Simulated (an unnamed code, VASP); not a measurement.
# Two plane-wave programs on La3N

The input INCAR:

```
SYSTEM = La3N
ALGO     = Normal         ! electronic algorithm
EDIFF    = 1E-6           ! SCF threshold, eV
EDIFFG   = -0.04          ! ionic threshold
ENCUT    = 600            ! plane-wave cutoff, eV
GGA      = PE             ! functional
IBRION   = 2              ! ionic algorithm
ISIF     = 3              ! what is computed and relaxed
ISMEAR   = 0              ! smearing method
LASPH    = .TRUE.         ! aspherical terms in the spheres
LCHARG   = .FALSE.        ! write CHGCAR
LREAL    = .FALSE.        ! projectors in reciprocal space
LWAVE    = .FALSE.        ! write WAVECAR
NELM     = 80             ! most SCF steps
NSW      = 90             ! ionic steps
PREC     = Accurate       ! precision mode
SIGMA    = 0.1            ! smearing width, eV
```

File KPOINTS:

```
k-points
0
G
  4 4 4
  0 0 0
```

POSCAR

```
La3N
1.0
    0.0000000000      3.9140068300      3.9140068300
    3.9140068300      0.0000000000      3.9140068300
    3.9140068300      3.9140068300      0.0000000000
La N
3 1
Direct
    0.2500000000      0.2500000000      0.2500000000
    0.7500000000      0.7500000000      0.7500000000
    0.5000000000      0.5000000000      0.5000000000
    0.0000000000      0.0000000000      0.0000000000
```

Input for the unnamed code:

```yaml
crystal:
  lattice:
    - [0.0, 3.91400683, 3.91400683]
    - [3.91400683, 0.0, 3.91400683]
    - [3.91400683, 3.91400683, 0.0]
  atoms:
    - { symbol: La, position: [0.25, 0.25, 0.25] }
    - { symbol: La, position: [0.75, 0.75, 0.75] }
    - { symbol: La, position: [0.5, 0.5, 0.5] }
    - { symbol: "N", position: [0.0, 0.0, 0.0] }
basis:
  ecutwfc: 420
kpoints:
  mp_grid: { grid: [4, 4, 4] }
hamiltonian:
  xc: pbe
scf:
  occupations: { method: gaussian, width: 0.1 }
  lower_state_search: "off"
output:
  forces: true
  stress: true
  eigenvalues: true
relax:
  adjacent_minimum: "off"
  f_tol: 0.04
  max_steps: 70
  cell: { stress_tol: 0.4 }
```

Change from the starting cell: species swapped into the Li3Hg type (Fm-3m, No. 225).

Alike in both runs: task relaxation of cell and atoms; functional PBE; k mesh 4 × 4 × 4; occupations gaussian, width 0.1 eV; no spin polarisation.

```csv
,VASP,unnamed code
version,VASP 6.6.1,unnamed code
potentials or method,"VASP PAW PBE potentials, release 64 (La, N), cutoff 600 eV","scalar-relativistic, plane waves, PAW"
valence electrons in the cell,38,38
```

The unnamed code gave:

| Item | Value |
| --- | --- |
| gap on the k mesh at the Fermi level, each at its own relaxed structure (eV) | none |
| relaxed volume (Å³/atom) | 23.28 |
| relaxed length of the cell vector where the two differ most in proportion (Å) | 5.088 |

Task: Which values does VASP return?

Result: gap on the k mesh at the Fermi level, each at its own relaxed structure (eV): none; relaxed volume (Å³/atom): 23.24; relaxed length of the cell vector where the two differ most in proportion (Å): 5.085.

A gap of «none» marks a metal or a gap that the smearing closes.

Neither program's run includes spin-orbit coupling. Noted on VASP's run: the volume moved by over 15 %.

Run times:

|  | unnamed code | VASP |
| --- | --- | --- |
| wall time | 8.1 s | not given |
| run on | 1 thread | 1 core |
| processor | Arm Neoverse V2 | Intel Xeon 8259CL |
| launch command | `dft run input.yaml --threads 1 --pin off --max-ram 2560MiB --backend cpu --events-out ev --progress --plain --runs-dir out` | `mpirun -np 1 vasp_std > vasp.out` |

Each run was timed once on a host shared with other jobs, which can slow it. The unnamed code's time covers its whole relaxation, of 5 steps. The unnamed code was a development build. These times show the scale of the cost.
